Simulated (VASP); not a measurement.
# Rh (Immm) in VASP: further runs, part 2 of 2

VASP 6.6.1. Earlier steps stand in the parts before.

## 5. Single point, PBEsol (strain +0.0050 x Voigt [0, 0, 0, 1, 0, 0])

Contents of INCAR:

```
PREC = Accurate
ENCUT = 520
EDIFF = 1E-7
ISMEAR = 0
SIGMA = 0.15
LREAL = F
LASPH = T
NELM = 100
ALGO = Fast
ISIF = 2
LWAVE = F
LCHARG = T
GGA = PS
LELF = T
LVHAR = T
NBANDS = 14
```

Contents of KPOINTS:

```
Automatic mesh
0
Gamma
  22 22 22
```

Contents of POSCAR:

```
Rh
1.0
    0.0000000000      1.9063038750      1.9063038750
    1.9015500000      0.0047538750      1.9015500000
    1.9015500000      1.9015500000      0.0047538750
Rh
1
Direct
    0.0000000000      0.0000000000      0.0000000000
```

Potentials or basis: VASP PAW PBE potentials, release 64 (Rh_pv).

The run is started by

```console
$ cat potpaw_PBE.64/Rh_pv/POTCAR > POTCAR
$ mpirun -np 1 vasp_std > vasp.out
```

OUTCAR:

```text
PREC = Accurate
   ENCUT = 520
   EDIFF = 1E-7
   ISMEAR = 0
   LREAL = F
   LASPH = T
   NELM = 100
   ISIF = 2
   GGA = PS

 ion  position               nearest neighbor table
   1  0.000  0.000  0.000-

  LATTYP: Found a body centered orthorhombic cell.
 ALAT       =     2.6824748050
 B/A-ratio  =     1.0050125313
 C/A-ratio  =     1.4177579573

  Lattice vectors:

 A1 = (  -1.9015500000,   1.9015500000,   0.0047538750)
 A2 = (  -1.9015500000,  -1.9015500000,  -0.0047538750)
 A3 = (   1.9015500000,   0.0047538750,   1.9015500000)

Analysis of symmetry for initial positions (statically):
=====================================================================
 Subroutine PRICEL returns:
 Original cell was already a primitive cell.

 Routine SETGRP: Setting up the symmetry group for a
 body centered orthorhombic supercell.

 Subroutine GETGRP returns: Found  8 space group operations
 (whereof  8 operations were pure point group operations)
 out of a pool of  8 trial point group operations.

The static configuration has the point symmetry D_2h.

Analysis of symmetry for dynamics (positions and initial velocities):
=====================================================================
 Subroutine PRICEL returns:
 Original cell was already a primitive cell.

 Routine SETGRP: Setting up the symmetry group for a
 body centered orthorhombic supercell.

 Subroutine GETGRP returns: Found  8 space group operations
 (whereof  8 operations were pure point group operations)
 out of a pool of  8 trial point group operations.

The dynamic configuration has the point symmetry D_2h.

 Subroutine INISYM returns: Found  8 space group operations
 (whereof  8 operations are pure point group operations),
 and found     1 'primitive' translations

----------------------------------------------------------------------------------------

                                     Primitive cell

[... 115 lines left out ...]
   AEXX    =    0.0000 exact exchange contribution
   IVDW    =     0    specifies the selected vdW correction
   LEPSILON=     F    determine dielectric tensor
   LRPA    =     F    only Hartree local field effects (RPA)
 non-spin polarized calculation
 RMM-DIIS sequential band-by-band and
 Gauss-broadening in eV      SIGMA  =   0.15
  energy-cutoff  :      520.00
  volume of cell :       13.75
 maximum number of plane-waves:       381
   NGX =  9   NGY =  9   NGZ =  9

 number of electron      15.0000007 magnetization

 Free energy of the ion-electron system (eV)
  ---------------------------------------------------
  ext. energy  EPLUGINS =         0.00000000
  ---------------------------------------------------
  free energy    TOTEN  =        -8.14117802 eV

  energy without entropy =       -8.12620477  energy(sigma->0) =       -8.13369140

 E-fermi :  11.7474     XC(G=0): -14.2170

 val. band max:       11.7470088559   @ k =  -0.2727  -0.1364   0.0455
 cond. band min:      11.7480959477   @ k =  -0.0909  -0.3636   0.2727
 fundamental gap:      0.0010870918
 Fermi energy:        11.7473989613

 k-point     1 :       0.0000    0.0000    0.0000
  band No.  band energies     occupation
      1     -34.5855      2.00000
      2     -34.5846      2.00000
      3     -34.5837      2.00000
      4       3.6983      2.00000
      5       8.6249      2.00000
      6       8.6548      2.00000
      7       8.6864      2.00000
      8      10.7673      2.00000
      9      10.7675      2.00000
     10      27.6851      0.00000
     11      32.1164      0.00000
     12      33.0545      0.00000
     13      33.1348      0.00000
     14      33.2150      0.00000
[... 377 lines left out ...]
      1     -35.3100      2.00000
      2     -34.6948      2.00000
      3     -34.6877      2.00000
      4       5.6496      2.00000
      5       8.5387      2.00000
      6       8.6397      2.00000
      7      11.4717      1.99065
      8      12.3204      0.00000
      9      13.2309      0.00000
     10      20.3289      0.00000
     11      27.3275      0.00000
     12      32.1170      0.00000
     13      32.7926      0.00000
     14      32.8650      0.00000

 [... further k-points ...]

------------------------ aborting loop because EDIFF is reached ----------------------------------------

  FORCE on cell =-STRESS in cart. coord.  units (eV):
  Direction    XX          YY          ZZ          XY          YZ          ZX
  --------------------------------------------------------------------------------------
  -------------------------------------------------------------------------------------
  Total       -0.4401936     -0.4390439     -0.4390439      0.0000000     -0.0857491      0.0000000
  in kB      -51.2865790    -51.1526338    -51.1526338      0.0000000     -9.9905594      0.0000000
  external PRESSURE =     -51.1972822 kB  Pullay stress =       0.0000000 kB

 VOLUME and BASIS-vectors are now :
 -----------------------------------------------------------------------------
  energy-cutoff  :      520.00
  volume of cell :       13.75
      direct lattice vectors                 reciprocal lattice vectors
     0.000000000  1.906303875  1.906303875    -0.262943388  0.262287669  0.262287669
     1.901550000  0.004753875  1.901550000     0.262943388 -0.263602394  0.263602394
     1.901550000  1.901550000  0.004753875     0.262943388  0.263602394 -0.263602394

 POSITION                                       TOTAL-FORCE (eV/Angst)
 -----------------------------------------------------------------------------------
      0.00000      0.00000      0.00000         0.000000      0.000000     -0.000000
 -----------------------------------------------------------------------------------
    total drift:                                0.000000     -0.000000      0.000000

  FREE ENERGIE OF THE ION-ELECTRON SYSTEM (eV)
  ---------------------------------------------------
  free  energy   TOTEN  =        -8.1411780190 eV

  energy  without entropy=       -8.1262047711  energy(sigma->0) =       -8.13369140
```

OSZICAR:

```text
N       E                     dE             d eps       ncg     rms          rms(c)
DAV:   1     0.118963768728E+03    0.11896E+03   -0.87803E+03 43036   0.115E+03
DAV:   2    -0.721074003014E+01   -0.12617E+03   -0.12054E+03 47328   0.340E+02
DAV:   3    -0.877119308991E+01   -0.15605E+01   -0.15577E+01 51246   0.415E+01
DAV:   4    -0.877687251119E+01   -0.56794E-02   -0.56791E-02 49128   0.257E+00
DAV:   5    -0.877692179149E+01   -0.49280E-04   -0.49279E-04 50430   0.211E-01    0.110E+01
RMM:   6    -0.816549847632E+01    0.61142E+00   -0.99193E-01 45907   0.969E+00    0.345E+00
RMM:   7    -0.814580378928E+01    0.19695E-01   -0.36859E-02 47227   0.205E+00    0.155E+00
RMM:   8    -0.814159659608E+01    0.42072E-02   -0.76045E-03 50747   0.101E+00    0.265E-01
RMM:   9    -0.814116860202E+01    0.42799E-03   -0.87960E-04 52537   0.331E-01    0.121E-02
RMM:  10    -0.814117927046E+01   -0.10668E-04   -0.10221E-04 52358   0.127E-01    0.112E-02
RMM:  11    -0.814117820123E+01    0.10692E-05   -0.37603E-06 53180   0.244E-02    0.369E-03
RMM:  12    -0.814117787420E+01    0.32703E-06   -0.74493E-07 48589   0.109E-02    0.797E-04
RMM:  13    -0.814117802795E+01   -0.15375E-06   -0.88002E-08 36325   0.382E-03    0.140E-04
RMM:  14    -0.814117801899E+01    0.89613E-08   -0.16014E-08 31936   0.160E-03
   1 F= -.81411780E+01 E0= -.81336914E+01  d E =-.149732E-01
```

Wall time 4.7 min (1 thread of Intel Xeon Platinum 8488C (Sapphire Rapids), shared host); peak memory 0.36 GiB.

Results:

- Free energy: -8.1412 eV
- Pressure: -5.1 GPa
- Band gap on the k mesh: zero (an odd number of electrons rules out a gap without spin polarisation)

Stress tensor (GPa, compression positive):
```
-5.13  0.00  0.00
 0.00 -5.12 -1.00
 0.00 -1.00 -5.12
```

Caveat: the cell differs from its parent crystal (strain +0.0050 x Voigt [0, 0, 0, 1, 0, 0]); the cell stands under tension; the PAW data sets were made with another functional, which shifts forces and pressure a little.

## 6. Single point, PBEsol (strain +0.0175 x Voigt [0, 0, 0, 1, 0, 0])

Contents of INCAR:

```
  ALGO = Fast
  EDIFF = 1E-6
  ENCUT = 520
  GGA = PS
  ISIF = 2
  ISMEAR = 0
  LASPH = True
  LCHARG = False
  LREAL = False
  LWAVE = False
  NBANDS = 14
  NELM = 80
  PREC = Accurate
  SIGMA = 0.15
```

Contents of KPOINTS:

```
k-points
0
Gamma
  22 22 22
```

Contents of POSCAR:

```
Rh
1.0
    0.0000000000      1.9181885625      1.9181885625
    1.9015500000      0.0166385625      1.9015500000
    1.9015500000      1.9015500000      0.0166385625
Rh
1
Direct
    0.0000000000      0.0000000000      0.0000000000
```

Potentials or basis: VASP PAW PBE potentials, release 64 (Rh_pv).

The run is started by

```console
$ cat potpaw_PBE.64/Rh_pv/POTCAR > POTCAR
$ mpirun -np 1 vasp_std > vasp.out
```

Wall time 4 min (1 thread of Intel Xeon Platinum 8488C (Sapphire Rapids), shared host); peak memory 0.36 GiB.

Results (log left out):

```
Free energy            : -8.1388 eV
Pressure               : -5.0 GPa
Band gap on the k mesh : zero (an odd number of electrons rules out a gap without spin polarisation)
```

Stress tensor (GPa, compression positive):
```
-5.09  0.00  0.00
 0.00 -4.93 -3.50
 0.00 -3.50 -4.93
```

Levels at points of the mesh, in eV from the Fermi level:
```
           k point  band 3  band 4  band 5  band 6  band 7  band 8  band 9  band 10  band 11  band 12
(0.00, 0.00, 0.00)  -46.33   -8.05   -3.20   -3.10   -2.98   -0.98   -0.97    15.93    20.37    21.11
(0.50, 0.00, 0.00)  -46.42   -6.16   -3.25   -3.05    0.51    0.57    0.61     8.46    15.52    20.37
(0.00, 0.50, 0.00)  -46.44   -6.16   -3.27   -3.08    0.55    0.65    0.75     8.73    15.37    20.37
(0.50, 0.50, 0.00)  -46.60   -6.34   -5.97    0.55    0.99    1.01    3.18    12.23    13.23    13.24
(0.00, 0.50, 0.50)  -46.59   -6.34   -5.97    0.56    0.99    1.00    3.18    12.23    12.90    13.57
```

Caveat: the cell differs from its parent crystal (strain +0.0175 x Voigt [0, 0, 0, 1, 0, 0]); the cell stands under tension; the PAW data sets were made with another functional, which shifts forces and pressure a little.

## 7. Single point, PBEsol (strain +0.0125 x Voigt [0, 0, 0, 1, 0, 0])

Contents of INCAR:

```
PREC = Accurate
ENCUT = 520
EDIFF = 1E-6
ISMEAR = 0
SIGMA = 0.15
LREAL = False
LASPH = True
NELM = 60
ALGO = Fast
ISIF = 2
LWAVE = False
LCHARG = False
GGA = PS
NBANDS = 14
```

Contents of KPOINTS:

```
regular mesh
0
Gamma
  22 22 22
```

Contents of POSCAR:

```
Rh
1.0
    0.0000000000      1.9134346875      1.9134346875
    1.9015500000      0.0118846875      1.9015500000
    1.9015500000      1.9015500000      0.0118846875
Rh
1
Direct
    0.0000000000      0.0000000000      0.0000000000
```

The run is started by

```console
$ cat potpaw_PBE.64/Rh_pv/POTCAR > POTCAR
$ mpirun -np 1 vasp_std > vasp.out
```

Run time: 3.6 min. Hardware: 1 thread of Intel Xeon Platinum 8488C (Sapphire Rapids), shared host; peak memory 0.35 GiB.

It converged, with:

```
Free energy            : -8.1401 eV
Pressure               : -5.0 GPa
Band gap on the k mesh : zero (an odd number of electrons rules out a gap without spin polarisation)
```

Stress tensor (GPa, compression positive):
```
-5.09  0.00  0.00
 0.00 -5.01 -2.50
 0.00 -2.50 -5.01
```

Levels at points of the mesh, in eV from the Fermi level:
```csv
k point,band 3,band 4,band 5,band 6,band 7,band 8,band 9,band 10,band 11,band 12
"(0.00, 0.00, 0.00)",-46.33,-8.05,-3.17,-3.10,-3.01,-0.98,-0.98,15.94,20.37,21.19
"(0.50, 0.00, 0.00)",-46.43,-6.16,-3.22,-3.08,0.53,0.59,0.60,8.50,15.49,20.37
"(0.00, 0.50, 0.00)",-46.44,-6.16,-3.24,-3.10,0.56,0.63,0.72,8.69,15.39,20.37
"(0.50, 0.50, 0.00)",-46.60,-6.34,-5.97,0.56,0.99,1.00,3.18,12.23,13.23,13.24
"(0.00, 0.50, 0.50)",-46.59,-6.34,-5.97,0.56,0.99,1.00,3.18,12.23,13.00,13.47
```

Caveat: the cell differs from its parent crystal (strain +0.0125 x Voigt [0, 0, 0, 1, 0, 0]); the cell stands under tension; the PAW data sets were made with another functional, which shifts forces and pressure a little.

## 8. Summary

```csv
cell,further INCAR settings,gap on the mesh (eV),pressure (GPa)
"a = 2.662, b = 2.689, c = 2.689 Å, angles 60.7, 60.3, 60.3°, 1 atom",ALGO = Fast; EDIFF = 1e-07; NBANDS = 14,none,-5.0
"a = 2.709, b = 2.689, c = 2.689 Å, angles 59.5, 59.8, 59.8°, 1 atom",ALGO = Fast; EDIFF = 1e-06; NBANDS = 14,none,-5.0
"a = 2.676, b = 2.689, c = 2.689 Å, angles 60.3, 60.2, 60.2°, 1 atom",ALGO = Fast; EDIFF = 1e-06; NBANDS = 14,none,-5.1
"a = 2.696, b = 2.689, c = 2.689 Å, angles 59.8, 59.9, 59.9°, 1 atom",ALGO = Fast; EDIFF = 1e-07; NBANDS = 14,none,-5.1
"a = 2.713, b = 2.689, c = 2.689 Å, angles 59.4, 59.7, 59.7°, 1 atom",ALGO = Fast; EDIFF = 1e-06; NBANDS = 14,none,-5.0
"a = 2.706, b = 2.689, c = 2.689 Å, angles 59.6, 59.8, 59.8°, 1 atom",ALGO = Fast; EDIFF = 1e-06; NBANDS = 14,none,-5.0
```

Alike in all rows: task single point; level PBEsol; potentials or basis VASP PAW PBE potentials, release 64 (Rh_pv); no spin polarisation; k mesh 22 × 22 × 22; cutoff (eV) 520; smearing gaussian 0.15 eV.

Caveats: the cell stands under tension; the PAW data sets were made with another functional, which shifts forces and pressure a little.

Total energies depend on the potentials used, so only differences within one code and one set of settings carry meaning.
